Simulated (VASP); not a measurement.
# GaN (P6_3mc) in VASP: notebook

GaN is run at these levels: PBE; tasks: single point.

Everything below comes from runs of VASP 6.6.1. Logs are shortened: lines on timing, memory, paths and dates and some standing lists are left out, and cuts for length are marked.

## (1) The cell of the first run

Symmetry: P6_3mc, No. 186, hexagonal system. Conventional cell: a = 3.173 Å, b = 3.173 Å, c = 5.170 Å, α = 90.00°, β = 90.00°, γ = 120.00°. Ga (site symmetry 3m) has 4 N at 1.94 to 1.95 Å within 2.6 Å. Within 2.6 Å of N (site symmetry 3m) lie 4 Ga at 1.94 to 1.95 Å.

## (2) Single point, PBE

The input, INCAR:

```
SYSTEM = GaN
PREC = Accurate
ENCUT = 520
EDIFF = 1E-6
ISMEAR = 0
SIGMA = 0.02
LREAL = .False.
LASPH = .True.
NELM = 60
ALGO = Normal
ISIF = 2
LWAVE = .False.
LCHARG = .False.
GGA = PE
NBANDS = 26
```

The input, KPOINTS:

```
Automatic mesh
0
Gamma
  12 12 6
  0 0 0
```

The input, POSCAR:

```
GaN
1.0
    3.1733034704      0.0000000000      0.0000000000
   -1.5866517352      2.7481614193      0.0000000000
    0.0000000000      0.0000000000      5.1699048988
Ga N
2 2
Direct
    0.6666666667      0.3333333333      0.4991927542
    0.3333333333      0.6666666667      0.9991927542
    0.6666666667      0.3333333333      0.8758072458
    0.3333333333      0.6666666667      0.3758072458
```

Potentials or basis: VASP PAW PBE potentials, release 64 (Ga_d, N).

Started as:

```
$ cat potpaw_PBE.64/Ga_d/POTCAR potpaw_PBE.64/N/POTCAR > POTCAR
$ mpirun -np 1 vasp_std > vasp.out
```

OUTCAR:

```text
SYSTEM = GaN
   PREC = Accurate
   ENCUT = 520
   EDIFF = 1E-6
   ISMEAR = 0
   LREAL = .False.
   LASPH = .True.
   NELM = 60
   ISIF = 2
   GGA = PE

 ion  position               nearest neighbor table
   1  0.667  0.333  0.499-   4 1.94   4 1.94   4 1.94   3 1.95
   2  0.333  0.667  0.999-   3 1.94   3 1.94   3 1.94   4 1.95
   3  0.667  0.333  0.876-   2 1.94   2 1.94   2 1.94   1 1.95
   4  0.333  0.667  0.376-   1 1.94   1 1.94   1 1.94   2 1.95

  LATTYP: Found a hexagonal cell.
 ALAT       =     3.1733034704
 C/A-ratio  =     1.6291870434

  Lattice vectors:

 A1 = (   3.1733034704,   0.0000000000,   0.0000000000)
 A2 = (  -1.5866517352,   2.7481614193,   0.0000000000)
 A3 = (   0.0000000000,   0.0000000000,   5.1699048988)

Analysis of symmetry for initial positions (statically):
=====================================================================
 Subroutine PRICEL returns:
 Original cell was already a primitive cell.

 Routine SETGRP: Setting up the symmetry group for a
 hexagonal supercell.

 Subroutine GETGRP returns: Found 12 space group operations
 (whereof  6 operations were pure point group operations)
 out of a pool of 24 trial point group operations.

The static configuration has the point symmetry C_3v.
 The point group associated with its full space group is C_6v.

Analysis of symmetry for dynamics (positions and initial velocities):
=====================================================================
 Subroutine PRICEL returns:
 Original cell was already a primitive cell.

 Routine SETGRP: Setting up the symmetry group for a
 hexagonal supercell.

 Subroutine GETGRP returns: Found 12 space group operations
 (whereof  6 operations were pure point group operations)
 out of a pool of 24 trial point group operations.

The dynamic configuration has the point symmetry C_3v.
 The point group associated with its full space group is C_6v.

 Subroutine INISYM returns: Found 12 space group operations
 (whereof  6 operations are pure point group operations),
 and found     1 'primitive' translations

----------------------------------------------------------------------------------------

                                     Primitive cell

  volume of cell :      45.0854

  direct lattice vectors                    reciprocal lattice vectors
     3.173303470  0.000000000  0.000000000     0.315129016  0.181939822  0.000000000
    -1.586651735  2.748161419  0.000000000     0.000000000  0.363879644  0.000000000
     0.000000000  0.000000000  5.169904899     0.000000000  0.000000000  0.193427156

  length of vectors
     3.173303470  3.173303470  5.169904899     0.363879644  0.363879644  0.193427156

  position of ions in fractional coordinates (direct lattice)
     0.666666667  0.333333333  0.499192754
     0.333333333  0.666666667  0.999192754
     0.666666667  0.333333333  0.875807246
     0.333333333  0.666666667  0.375807246

  ion indices of the primitive-cell ions
   primitive index   ion index
                 1           1
                 2           2
                 3           3
                 4           4

----------------------------------------------------------------------------------------

 KPOINTS: Automatic mesh

Automatic generation of k-mesh.
 Grid dimensions read from file:
 generate k-points for:   12   12    6

 Generating k-lattice:

  Cartesian coordinates                     Fractional coordinates (reciprocal lattice)
     0.026260751  0.015161652  0.000000000     0.083333333 -0.000000000  0.000000000
     0.000000000  0.030323304  0.000000000     0.000000000  0.083333333  0.000000000
     0.000000000  0.000000000  0.032237859     0.000000000  0.000000000  0.166666667

  Length of vectors
     0.030323304  0.030323304  0.032237859

  Shift w.r.t. Gamma in fractional coordinates (k-lattice)
     0.000000000  0.000000000  0.000000000

 Subroutine IBZKPT returns following result:
 ===========================================

 Found     76 irreducible k-points:

 Following reciprocal coordinates:
            Coordinates               Weight
  0.000000  0.000000  0.000000      1.000000
  0.083333  0.000000  0.000000      6.000000
  0.166667  0.000000  0.000000      6.000000
  0.250000  0.000000  0.000000      6.000000
  0.333333  0.000000  0.000000      6.000000
  0.416667  0.000000  0.000000      6.000000
[... 16 lines left out ...]
  0.250000  0.000000  0.166667     12.000000
  0.333333  0.000000  0.166667     12.000000
 [... further k-points ...]
   k-points           NKPTS =     76   k-points in BZ     NKDIM =     76   number of bands    NBANDS=     26
   number of dos      NEDOS =    301   number of ions     NIONS =      4
   total plane-waves  NPLWV =  23040
   dimension x,y,z NGX =    24 NGY =   24 NGZ =   40
   dimension x,y,z NGXF=    48 NGYF=   48 NGZF=   80
   ions per type =               2   2
   NGX,Y,Z   is equivalent  to a cutoff of  12.57, 12.57, 12.86 a.u.
   NGXF,Y,Z  is equivalent  to a cutoff of  25.15, 25.15, 25.73 a.u.
 SYSTEM =  GaN
   PREC   = accura    normal or accurate (medium, high low for compatibility)
   ISTART =      0    job   : 0-new  1-cont  2-samecut
   ICHARG =      2    charge: 1-file 2-atom 10-const
   ISPIN  =      1    spin polarized calculation?
   LNONCOLLINEAR =      F non collinear calculations
   LSORBIT =      F    spin-orbit coupling
   LASPH  =      T    aspherical Exc in radial PAW
   ENCUT  =  520.0 eV  38.22 Ry    6.18 a.u.   5.90  5.90  9.61*2*pi/ulx,y,z
   NELM   =     60;   NELMIN=  2; NELMDL= -5     # of ELM steps
   EDIFF  = 0.1E-05   stopping-criterion for ELM
   LREAL  =      F    real-space projection
   EDIFFG = 0.1E-04   stopping-criterion for IOM
   NSW    =      0    number of steps for IOM
   IBRION =     -1    ionic relax: 0-MD 1-quasi-New 2-CG
   NFREE  =      0    steps in history (QN), initial steepest desc. (CG)
   ISIF   =      2    stress and relaxation
   ISYM   =      2    0-nonsym 1-usesym 2-fastsym
   POTIM  = 0.5000    time-step for ionic-motion
   TEBEG  =    0.0;   TEEND  =   0.0 temperature during run
   PSTRESS=    0.0 pullay stress
   NELECT =      36.0000    total number of electrons
   NUPDOWN=      -1.0000    fix difference up-down
   EMIN   =  10.00;   EMAX   =-10.00  energy-range for DOS
   EFERMI =   0.00;   METHOD = LEGACY
   ISMEAR =     0;   SIGMA  =   0.02  broadening in eV -4-tet -1-fermi 0-gaus
   EFERMI_NEDOS =   21; number of points for ismear=-14 and -15
   IALGO  =     38    algorithm
   IMIX   =      4    mixing-type and parameters
     AMIX     =   0.40;   BMIX     =  1.00
     AMIX_MAG =   1.60;   BMIX_MAG =  1.00
  volume/ion in A,a.u.               =      11.27        76.06
  Fermi-wavevector in a.u.,A,eV,Ry     =   1.518787  2.870091 31.384748  2.306714
  Thomas-Fermi vector in A             =   2.627861
   LORBIT       =      0    0 simple, 1 ext, 2 COOP (PROOUT), +10 PAW based schemes
   GGA     = PE    functional components
   LHFCALC =     F    Hartree Fock is set to
   AEXX    =    0.0000 exact exchange contribution
   IVDW    =     0    specifies the selected vdW correction
   LEPSILON=     F    determine dielectric tensor
   LRPA    =     F    only Hartree local field effects (RPA)
 non-spin polarized calculation
 Gauss-broadening in eV      SIGMA  =   0.02
  energy-cutoff  :      520.00
  volume of cell :       45.09
 maximum number of plane-waves:      1236
 NGX is ok and might be reduce to    24

 number of electron      36.0000008 magnetization

 Free energy of the ion-electron system (eV)
  ---------------------------------------------------
  ext. energy  EPLUGINS =         0.00000000
  ---------------------------------------------------
  free energy    TOTEN  =       -24.27922699 eV

  energy without entropy =      -24.27922699  energy(sigma->0) =      -24.27922699

 E-fermi :   5.5739     XC(G=0): -11.7408

 val. band max:        5.4648042929   @ k =   0.0000   0.0000   0.0000
 cond. band min:       7.4641005399   @ k =   0.0000   0.0000   0.0000
 fundamental gap:      1.9992962470
 Fermi energy:         5.5739213751

 k-point     1 :       0.0000    0.0000    0.0000
  band No.  band energies     occupation
      1     -10.6299      2.00000
      2      -9.6655      2.00000
      3      -7.9852      2.00000
      4      -7.9693      2.00000
      5      -7.9693      2.00000
      6      -7.9054      2.00000
[... 18 lines left out ...]
     25      17.2710      0.00000
     26      17.2710      0.00000

 k-point     2 :       0.0833    0.0000    0.0000
  band No.  band energies     occupation
      1     -10.5594      2.00000
      2      -9.6466      2.00000
      3      -7.9789      2.00000
      4      -7.9588      2.00000
      5      -7.9471      2.00000
      6      -7.8976      2.00000
[... 18 lines left out ...]
     25      16.9178      0.00000
     26      17.4281      0.00000

 k-point     3 :       0.1667    0.0000    0.0000
  band No.  band energies     occupation
      1     -10.3670      2.00000
      2      -9.6001      2.00000
      3      -7.9540      2.00000
      4      -7.9332      2.00000
      5      -7.8899      2.00000
      6      -7.8586      2.00000
[... 18 lines left out ...]
     25      16.9381      0.00000
     26      17.7924      0.00000

 k-point     4 :       0.2500    0.0000    0.0000
  band No.  band energies     occupation
      1     -10.1105      2.00000
      2      -9.5485      2.00000
      3      -7.9280      2.00000
      4      -7.9078      2.00000
      5      -7.8422      2.00000
      6      -7.7992      2.00000
[... 18 lines left out ...]
     25      16.9760      0.00000
     26      18.3212      0.00000
[... 496 lines left out ...]
      1     -10.2948      2.00000
      2      -9.6238      2.00000
      3      -7.9501      2.00000
      4      -7.9297      2.00000
      5      -7.8914      2.00000
      6      -7.8595      2.00000
[... 18 lines left out ...]
     25      16.5344      0.00000
     26      17.5803      0.00000

 k-point    23 :       0.2500    0.0000    0.1667
  band No.  band energies     occupation
      1     -10.0519      2.00000
      2      -9.5628      2.00000
      3      -7.9285      2.00000
      4      -7.9012      2.00000
      5      -7.8559      2.00000
      6      -7.8069      2.00000
[... 18 lines left out ...]
     25      16.6496      0.00000
     26      18.1103      0.00000

 k-point    24 :       0.3333    0.0000    0.1667
  band No.  band energies     occupation
      1      -9.8328      2.00000
      2      -9.5170      2.00000
      3      -7.9200      2.00000
      4      -7.8845      2.00000
      5      -7.8274      2.00000
      6      -7.7565      2.00000
[... 18 lines left out ...]
     25      16.8842      0.00000
     26      18.6819      0.00000

 [... further k-points ...]
[... 5 lines left out ...]
  --------------------------------------------------------------------------------------
  -------------------------------------------------------------------------------------
  Total        2.2666189      2.2666189      2.2765531      0.0000000      0.0000000     -0.0000000
  in kB       80.5476154     80.5476154     80.9006408      0.0000000      0.0000000     -0.0000000
  external PRESSURE =      80.6652906 kB  Pullay stress =       0.0000000 kB

 VOLUME and BASIS-vectors are now :
 -----------------------------------------------------------------------------
  energy-cutoff  :      520.00
  volume of cell :       45.09
      direct lattice vectors                 reciprocal lattice vectors
     3.173303470  0.000000000  0.000000000     0.315129016  0.181939822  0.000000000
    -1.586651735  2.748161419  0.000000000     0.000000000  0.363879644  0.000000000
     0.000000000  0.000000000  5.169904899     0.000000000  0.000000000  0.193427156

 POSITION                                       TOTAL-FORCE (eV/Angst)
 -----------------------------------------------------------------------------------
      1.58665      0.91605      2.58078         0.000000     -0.000000      0.001347
     -0.00000      1.83211      5.16573         0.000000      0.000000      0.001347
      1.58665      0.91605      4.52784         0.000000     -0.000000     -0.001347
     -0.00000      1.83211      1.94289        -0.000000      0.000000     -0.001347
 -----------------------------------------------------------------------------------
    total drift:                               -0.000001     -0.000001     -0.000511

  FREE ENERGIE OF THE ION-ELECTRON SYSTEM (eV)
  ---------------------------------------------------
  free  energy   TOTEN  =       -24.2792269925 eV

  energy  without entropy=      -24.2792269925  energy(sigma->0) =      -24.27922699
```

Wall time 67 s (1 thread of Intel Xeon Platinum 8259CL at 2.50GHz (Skylake/Cascade Lake), shared host); peak memory 0.21 GiB.

Results:

* Free energy: -24.2792 eV
* Pressure: 8.1 GPa
* Band gap on the k mesh: 2.00 eV

Caveat: the cell stands under pressure.

## (3) Single point, PBE

The input, INCAR:

```
  ALGO = Normal
  EDIFF = 1E-6
  ENCUT = 520
  GGA = PE
  ISIF = 2
  ISMEAR = 0
  LASPH = T
  LCHARG = F
  LREAL = F
  LWAVE = F
  NBANDS = 26
  NELM = 100
  PREC = Accurate
  SIGMA = 0.02
```

The input, KPOINTS:

```
k-points
0
Gamma
  12 12 6
```

POSCAR is that of step 2.

Potentials or basis: VASP PAW PBE potentials, release 64 (Ga_d, N).

Started as:

```
$ cat potpaw_PBE.64/Ga_d/POTCAR potpaw_PBE.64/N/POTCAR > POTCAR
$ mpirun -np 1 vasp_std > vasp.out
```

It took 66 s on 1 thread of Intel Xeon Platinum 8259CL at 2.50GHz (Skylake/Cascade Lake), shared host; peak memory 0.21 GiB.

It converged, with:

| Quantity | Value |
| --- | --- |
| Free energy | -24.2792 eV |
| Pressure | 8.1 GPa |
| Band gap on the k mesh | 2.00 eV |

Levels at points of the mesh, in eV from the valence-band top:
```csv
k point,band 15,band 16,band 17,band 18,band 19,band 20,band 21,band 22
"(0.00, 0.00, 0.00)",-1.05,-0.04,0.00,0.00,2.00,4.34,9.27,9.97
"(0.50, 0.00, 0.00)",-4.26,-2.78,-2.24,-1.01,5.11,5.64,6.08,8.70
"(0.00, 0.00, 0.50)",-0.54,-0.54,-0.54,-0.54,4.33,4.33,8.54,8.54
"(0.50, 0.00, 0.50)",-1.97,-1.97,-1.92,-1.92,4.45,4.45,7.85,7.85
```

Caveat: the cell stands under pressure.

## (4) Single point, PBE

This run uses another cell than the first one, of 11.56 Å³/atom.

The input, INCAR:

```
SYSTEM = GaN
PREC = Accurate ; ENCUT = 520
EDIFF = 1E-6 ; ISMEAR = 0
SIGMA = 0.02 ; LREAL = .FALSE.
LASPH = .TRUE. ; NELM = 80
ALGO = Normal ; ISIF = 2
LWAVE = .FALSE. ; LCHARG = .TRUE.
GGA = PE ; LELF = .TRUE.
LVHAR = .TRUE. ; NBANDS = 26
```

The input, KPOINTS:

```
Automatic mesh
0
G
  12 12 6
  0 0 0
```

The input, POSCAR:

```
GaN
1.0
    3.2001240797      0.0000000000      0.0000000000
   -1.6000620399      2.7713887483      0.0000000000
    0.0000000000      0.0000000000      5.2131921354
Ga N
2 2
Direct
    0.6666666667      0.3333333333      0.4991543990
    0.3333333333      0.6666666667      0.9991543990
    0.6666666667      0.3333333333      0.8758456010
    0.3333333333      0.6666666667      0.3758456010
```

Started as:

```
$ cat potpaw_PBE.64/Ga_d/POTCAR potpaw_PBE.64/N/POTCAR > POTCAR
$ mpirun -np 1 vasp_std > vasp.out
```

Run time: 67 s. Hardware: 1 thread of Intel Xeon Platinum 8259CL at 2.50GHz (Skylake/Cascade Lake), shared host; peak memory 0.2 GiB.

The run converged. Its results:

| Item | Value |
| --- | --- |
| Free energy | -24.3195 eV |
| Pressure | 3.2 GPa |
| Band gap on the k mesh | 1.83 eV |

Levels at points of the mesh, in eV from the valence-band top:
```
           k point  band 15  band 16  band 17  band 18  band 19  band 20  band 21  band 22
(0.00, 0.00, 0.00)    -1.02    -0.04     0.00     0.00     1.83     4.18     9.12     9.83
(0.50, 0.00, 0.00)    -4.14    -2.70    -2.16    -0.98     5.03     5.48     6.02     8.49
(0.00, 0.00, 0.50)    -0.52    -0.52    -0.52    -0.52     4.17     4.17     8.40     8.40
(0.50, 0.00, 0.50)    -1.91    -1.91    -1.87    -1.87     4.37     4.37     7.69     7.69
```

Caveat: the cell stands under pressure.

## (5) Single point, PBE

This run uses another cell than the first one, of 11.98 Å³/atom.

The input, INCAR:

```
PREC = Accurate
ENCUT = 520
EDIFF = 1E-6
ISMEAR = 0
SIGMA = 0.02
LREAL = False
LASPH = True
NELM = 60
ALGO = Normal
ISIF = 2
LWAVE = False
LCHARG = False
GGA = PE
NBANDS = 26
```

The input, KPOINTS:

```
Automatic mesh
0
Gamma
  12 12 6
```

The input, POSCAR:

```
GaN
1.0
    3.2380206627      0.0000000000      0.0000000000
   -1.6190103314      2.8042081519      0.0000000000
    0.0000000000      0.0000000000      5.2756059166
Ga N
2 2
Direct
    0.6666666667      0.3333333333      0.4991177970
    0.3333333333      0.6666666667      0.9991177970
    0.6666666667      0.3333333333      0.8758822030
    0.3333333333      0.6666666667      0.3758822030
```

Started as:

```
$ cat potpaw_PBE.64/Ga_d/POTCAR potpaw_PBE.64/N/POTCAR > POTCAR
$ mpirun -np 1 vasp_std > vasp.out
```

Run time: 71 s. Hardware: 1 thread of Intel Xeon Platinum 8259CL at 2.50GHz (Skylake/Cascade Lake), shared host; peak memory 0.21 GiB.

The run converged. Its results:

```yaml
Free_energy: -24.3206 eV
Pressure: -2.8 GPa
Band_gap_on_the_k_mesh: 1.59 eV
```

Levels at points of the mesh, in eV from the valence-band top:
```
           k point  band 14  band 15  band 16  band 17  band 18  band 19  band 20  band 21  band 22  band 23
(0.00, 0.00, 0.00)    -0.97    -0.97    -0.03     0.00     0.00     1.59     3.95     8.92     9.62     9.62
(0.50, 0.00, 0.00)    -5.13    -3.98    -2.58    -2.06    -0.94     4.93     5.25     5.94     8.20    10.05
(0.00, 0.00, 0.50)    -3.76    -0.50    -0.50    -0.50    -0.50     3.94     3.94     8.21     8.21    10.14
(0.50, 0.00, 0.50)    -6.35    -1.83    -1.83    -1.79    -1.79     4.25     4.25     7.46     7.46     9.69
```

## (6) Summary

| cell | gap on the mesh (eV) | pressure (GPa) |
| --- | --- | --- |
| a = 3.173, b = 3.173, c = 5.170 Å, angles 90.0, 90.0, 120.0°, 4 atoms, atomic positions A | 2.00 | 8.1 |
| a = 3.200, b = 3.200, c = 5.213 Å, angles 90.0, 90.0, 120.0°, 4 atoms, atomic positions A | 1.83 | 3.2 |
| a = 3.238, b = 3.238, c = 5.276 Å, angles 90.0, 90.0, 120.0°, 4 atoms, atomic positions B | 1.59 | -2.8 |

Alike in all rows: task single point; level PBE; potentials or basis VASP PAW PBE potentials, release 64 (Ga_d, N); no spin polarisation; k mesh 12 × 12 × 6; cutoff (eV) 520; smearing gaussian 0.02 eV.

Caveats: the cell stands under pressure (at least some runs).

Total energies depend on the potentials used, so only differences within one code and one set of settings carry meaning.
